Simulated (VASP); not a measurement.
**TiO3: single point with PBE+D3(BJ)**

Crystal: TiO3.

```
Ti O
1.0
     3.85876    0.00000    0.00000
     0.00000    3.85876    0.00000
     0.00000    0.00000    3.85533
Ti O
1 3
Direct
  0.00000 0.00000 0.44988
  0.50000 0.00000 0.44991
  0.00000 0.50000 0.44991
  0.00000 0.00000 0.94992
```

```json
{
  "Program": "VASP 6.6.1",
  "Task": "single point",
  "Functional": "PBE",
  "Dispersion": "D3(BJ)",
  "Potentials or basis": "VASP PAW PBE potentials, release 64 (Ti_sv, O)",
  "Cutoff": "600 eV",
  "k mesh": "6 × 6 × 4",
  "Occupations": "gaussian, width 0.1 eV",
  "Spin": "collinear spin",
  "Starting moments": "[1.0, 0.0, 0.0, 0.0] μB"
}
```

```yaml
Pressure: -1.7 GPa
Band_gap_on_the_k_mesh: zero (filled and empty bands overlap)
Net_moment: 0.03 μB per cell
Valence_electrons_inside_the_program's_atomic_spheres: Ti 10.31; O 4.90, 4.89 (each value once)
Dispersion_energy_per_atom: -0.133 eV
```

Stress tensor (GPa, compression positive):
```
-1.39  0.00  0.00
 0.00 -1.39  0.00
 0.00  0.00 -2.23
```

Levels at points of the mesh, in eV from the Fermi level:
Spin up:
```tsv
k point	band 11	band 12	band 13	band 14	band 15	band 16	band 17	band 18	band 19	band 20
(0.00, 0.00, 0.00)	-0.37	-0.37	-0.32	0.00	0.03	0.03	3.04	3.04	3.06	5.21
(0.50, 0.00, 0.00)	-1.60	-1.60	-1.50	-0.61	-0.12	-0.09	3.08	4.66	4.67	5.21
(0.50, 0.50, 0.00)	-1.56	-1.56	-1.26	-1.07	-1.07	0.64	4.67	4.67	5.36	6.26
(0.00, 0.00, 0.50)	-1.69	-1.69	-1.46	-0.57	-0.06	-0.06	3.10	4.65	4.65	5.22
(0.50, 0.00, 0.50)	-1.64	-1.55	-1.17	-0.97	-0.97	0.59	4.66	4.68	5.34	6.27
(0.50, 0.50, 0.50)	-3.30	-3.30	-3.25	0.60	0.60	0.65	5.35	5.35	5.37	9.21
```
Spin down:
| k point | band 13 | band 14 | band 15 | band 16 | band 17 | band 18 |
| --- | --- | --- | --- | --- | --- | --- |
| (0.00, 0.00, 0.00) | -0.31 | 0.00 | 0.06 | 0.06 | 3.04 | 3.04 |
| (0.50, 0.00, 0.00) | -1.49 | -0.58 | -0.12 | -0.09 | 3.07 | 4.66 |
| (0.50, 0.50, 0.00) | -1.27 | -1.08 | -1.08 | 0.71 | 4.67 | 4.67 |
| (0.00, 0.00, 0.50) | -1.45 | -0.56 | 0.00 | 0.00 | 3.09 | 4.64 |
| (0.50, 0.00, 0.50) | -1.15 | -0.97 | -0.90 | 0.58 | 4.65 | 4.69 |
| (0.50, 0.50, 0.50) | -3.20 | 0.59 | 0.59 | 0.72 | 5.35 | 5.35 |

It took 2.9 min on 1 thread of Oxide Virtual Turin-like Processor, on a shared host, peak memory 0.23 GiB.

Caveat: the k points lie up to 0.41 Å⁻¹ apart, too coarse for converged energies and pressures of a metal; semilocal functionals often make such compounds metallic where correlation or magnetic order opens a gap, which also shifts bond lengths.
